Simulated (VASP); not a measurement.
Here is a VASP 6.6.1 calculation.

Contents of INCAR:

```
SYSTEM = Si2Br3
PREC = Accurate
ENCUT = 520
EDIFF = 1E-6
ISMEAR = 0
SIGMA = 0.1
LREAL = .False.
LASPH = .True.
NELM = 80
ALGO = Normal
ISIF = 2
LWAVE = .False.
LCHARG = .False.
GGA = PE
NBANDS = 22
```

Contents of KPOINTS:

```
Automatic mesh
0
Gamma
  3 3 4
  0 0 0
```

Contents of POSCAR:

```
Si2Br3
1.0
    7.4725797146      0.0000000000      0.0000000000
   -3.7362898573      6.4714438647      0.0000000000
    0.0000000000      0.0000000000      3.6451308465
Si Br
2 3
Direct
    0.3333333333      0.6666666667      0.5000000000
    0.6666666667      0.3333333333      0.5000000000
    0.5000000000      0.0000000000      0.0000000000
    0.0000000000      0.5000000000      0.0000000000
    0.5000000000      0.5000000000      0.0000000000
```

Potentials or basis: VASP PAW PBE potentials, release 64 (Si, Br).

Launch:

```console
$ cat potpaw_PBE.64/Si/POTCAR potpaw_PBE.64/Br/POTCAR > POTCAR
$ mpirun -np 1 vasp_std > vasp.out
```

Problem. Predict the band gap on the k mesh.

Solution. Zero (an odd number of electrons rules out a gap without spin polarisation).

Problem. Predict the pressure.

Solution. 0.0 GPa.

Caveat: the k points lie up to 0.43 Å⁻¹ apart, too coarse for converged energies and pressures of a metal; an odd number of electrons without spin polarisation forces a metal; a magnetic or distorted state may lie lower.

Cost: the PBE single point behind this (5 atoms in its input) took 36 s of wall time on one MPI rank of Intel Xeon Platinum 8488C (Sapphire Rapids). The host was shared, so the time is rough.
